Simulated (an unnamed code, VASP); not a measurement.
**Sc3BN2: VASP beside the unnamed code**

```xyz
6
Lattice="4.4724 0.0000 0.0000 0.0000 4.4724 0.0000 0.0000 0.0000 4.9827" Properties=species:S:1:pos:R:3 pbc="T T T"
Sc    2.2362    0.0000    2.7396
Sc    0.0000    2.2362    2.7396
Sc    0.0000    0.0000    4.7842
B     0.0000    0.0000    3.0638
N     2.2362    0.0000    0.7251
N     0.0000    2.2362    0.7251
```

Alike in both runs: task relaxation of cell and atoms; functional PBE; k mesh 4 × 4 × 4; occupations gaussian, width 0.1 eV; no spin polarisation.

|  | VASP | unnamed code |
| --- | --- | --- |
| version | VASP 6.6.1 | unnamed code |
| potentials or method | VASP PAW PBE potentials, release 64 (Sc_sv, B, N) | scalar-relativistic, plane waves, PAW |
| plane-wave cutoff (eV) | 600 | 420 |
| valence electrons in the cell | 46 | 46 |

```csv
,VASP,unnamed code,unnamed code less VASP
"gap on the k mesh at the Fermi level, each at its own relaxed structure (eV)",none,none,-
relaxed volume (Å³/atom),16.71,16.71,-0.004
relaxed length of the cell vector where the two differ most in proportion (Å),4.280,4.267,-0.0130
```

A gap of «none» marks a metal or a gap that the smearing closes.

Run times:

- unnamed code: 173 s of wall time on 1 thread of an AMD EPYC (Zen 3), started by `dft run input.yaml --threads 1 --pin off --max-ram 2560MiB --backend cpu --events-out ev --progress --plain --runs-dir out`.

Each run was timed once on a shared host, so it is rough. The unnamed code's time covers its whole relaxation, of 11 steps. The unnamed code was a development build. These times show the scale of the cost.
